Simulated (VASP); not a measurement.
## ZnPtC6N6: electric field gradients with PBE+U

The system is ZnPtC6N6.

```
Zn Pt C N
1.0
     0.00000    5.26100    5.26100
     5.26100    0.00000    5.26100
     5.26100    5.26100    0.00000
Zn Pt C N
1 1 6 6
Direct
  0.50000 0.50000 0.50000
  0.00000 0.00000 0.00000
  0.19024 0.19024 0.80976
  0.80976 0.80976 0.19024
  0.80976 0.19024 0.19024
  0.19024 0.80976 0.80976
  0.19024 0.80976 0.19024
  0.80976 0.19024 0.80976
  0.30010 0.30010 0.69990
  0.69990 0.69990 0.30010
  0.69990 0.30010 0.30010
  0.30010 0.69990 0.69990
  0.30010 0.69990 0.30010
  0.69990 0.30010 0.69990
```

| Item | Value |
| --- | --- |
| Program | VASP 6.6.1 |
| Task | electric field gradients |
| Functional | PBE |
| Potentials or basis | VASP PAW PBE potentials, release 64 (Zn, Pt, C, N) |
| Cutoff | 520 eV |
| k mesh | 6 × 6 × 6 |
| Occupations | fermi-dirac, width 0.05 eV |
| Spin | no spin polarisation |
| Hubbard terms | Pt d U = 3.0 eV |
| Dipole correction | no |
| Further INCAR settings | ALGO = Normal; EDIFF = 1e-08; NBANDS = 51 |

```json
{
 "Pressure": "2.1 GPa",
 "Largest force": "0.640 eV/Å",
 "Band gap on the k mesh": "4.93 eV (least direct gap 5.09 eV)",
 "Largest electric field gradient by atom": "Zn +0.0; Pt -0.0; C -51.1; N -70.3 V/Å²"
}
```

Forces on the atoms (eV/Å):
```
Zn   0.000  0.000  0.000
Pt   0.000  0.000  0.000
C    0.000  0.000 -0.640
C    0.000  0.000  0.640
C   -0.640  0.000  0.000
C    0.640  0.000  0.000
C    0.000 -0.640  0.000
C    0.000  0.640  0.000
N    0.000  0.000  0.402
N    0.000  0.000 -0.402
N    0.402  0.000  0.000
N   -0.402  0.000  0.000
N    0.000  0.402  0.000
N    0.000 -0.402  0.000
```

Levels at points of the mesh, in eV from the valence-band top:
```
           k point  band 35  band 36  band 37  band 38  band 39  band 40  band 41  band 42
(0.00, 0.00, 0.00)    -1.01    -1.01    -0.45    -0.45     5.23     5.23     6.18     6.18
(0.50, 0.00, 0.00)    -1.04    -1.04     0.00     0.00     5.10     5.10     5.90     6.23
(0.50, 0.50, 0.00)    -0.79    -0.79    -0.45    -0.31     4.93     5.28     6.05     6.28
```

Electric field gradients, principal values (V/Å²):
```csv
atom,least,middle,greatest (by size)
1 Zn,-0.004,-0.004,0.008
2 Pt,0.000,0.000,0.000
3 C,25.542,25.543,-51.085
4 C,25.542,25.543,-51.085
5 C,25.542,25.543,-51.085
6 C,25.542,25.543,-51.085
7 C,25.542,25.543,-51.085
8 C,25.542,25.543,-51.085
9 N,35.150,35.150,-70.300
10 N,35.150,35.150,-70.300
11 N,35.150,35.150,-70.300
12 N,35.150,35.150,-70.300
13 N,35.150,35.150,-70.300
14 N,35.150,35.150,-70.300
```

Eigenvalues of the final occupation matrices:
```csv
site,spin,trace,eigenvalues
site 2 d,1,4.10,0.69 0.69 0.91 0.91 0.91
site 2 d,2,4.10,0.69 0.69 0.91 0.91 0.91
```

It took 14 min on 1 thread of Intel(R) Xeon(R) Processor (Emerald Rapids), on a shared host, peak memory 0.58 GiB.

Caveat: without QUAD_EFG the Cq values of the log hold for a quadrupole moment of 1 mb, not for the nuclei; spin-orbit coupling is left out, which moves the levels of the heavy elements. A k mesh can miss the band edges.
